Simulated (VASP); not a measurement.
A run of VASP 6.6.1 is set up as follows.

Contents of INCAR:

```
SYSTEM = Pt
  ALGO = Normal
  EDIFF = 1E-6
  ENCUT = 500
  GGA = PS
  GGA_COMPAT = .False.
  ISIF = 2
  ISMEAR = -1
  LASPH = .True.
  LCHARG = .False.
  LREAL = .False.
  LWAVE = .False.
  NBANDS = 11
  NELM = 120
  PREC = Accurate
  SIGMA = 0.08
```

KPOINTS

```
k-points
0
Gamma
  19 19 19
  0 0 0
```

POSCAR

```
Pt
1.0
    0.0000000000      1.9595399697      1.9595399697
    1.9595399697      0.0000000000      1.9595399697
    1.9595399697      1.9595399697      0.0000000000
Pt
1
Direct
    0.0000000000      0.0000000000      0.0000000000
```

Potentials or basis: VASP PAW PBE potentials, release 64 (Pt).

Run with:

```bash
$ cat potpaw_PBE.64/Pt/POTCAR > POTCAR
$ mpirun -np 1 vasp_std > vasp.out
```

Problem. Estimate the pressure.

Solution. -0.4 GPa.

Problem. Estimate the band gap on the k mesh.

Solution. Zero (bands 5 and 6 overlap by 2.21 eV).

Caveat: the PAW data sets were made with another functional, which shifts forces and pressure a little; spin-orbit coupling is left out, which moves the levels of the heavy elements.

Time and hardware: the PBEsol single point behind this needed 27 s of wall time on one MPI rank of Intel Xeon (Emerald Rapids). The host was shared with other jobs, which can slow a run.
